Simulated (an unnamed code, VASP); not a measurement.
Two plane-wave programs on Na

```
CELL_PARAMETERS angstrom
-4.17196 4.17196 4.17196
4.17196 -4.17196 4.17196
4.17196 4.17196 -4.17196
ATOMIC_POSITIONS crystal
Na 0.50000 0.00000 0.49995
Na 0.49995 0.50000 0.00000
Na 0.00000 0.99995 0.50000
Na 0.99995 0.50000 0.00000
Na 0.00000 0.49995 0.50000
Na 0.50000 0.00000 0.99995
Na 0.50005 0.50005 0.50005
Na 0.00005 0.00005 0.00005
```

Alike in both runs: functional PBEsol; k mesh 6 × 6 × 6; occupations gaussian, width 0.1 eV; no spin polarisation.

The unnamed code relaxed the structure, and its values are those at the end. VASP's run is a single point on that final structure, the one shown.

|  | VASP | unnamed code |
| --- | --- | --- |
| version | VASP 6.6.1 | unnamed code |
| potentials or method | VASP PAW PBE potentials, release 64 (Na_pv) | scalar-relativistic, plane waves, PAW |
| plane-wave cutoff (eV) | 520 | 420 |
| valence electrons in the cell | 56 | 72 |

```csv
,VASP,unnamed code,unnamed code less VASP
gap on the k mesh at the Fermi level (eV),none,none,-
pressure (GPa),0.0,0.0,0.00
```

VASP's potentials were made for PBE, not for PBEsol. A gap of «none» marks a metal or a gap that the smearing closes. VASP's potentials hold 56 valence electrons a cell and the unnamed code's 72, so a difference there can come from the potentials and not from the codes.
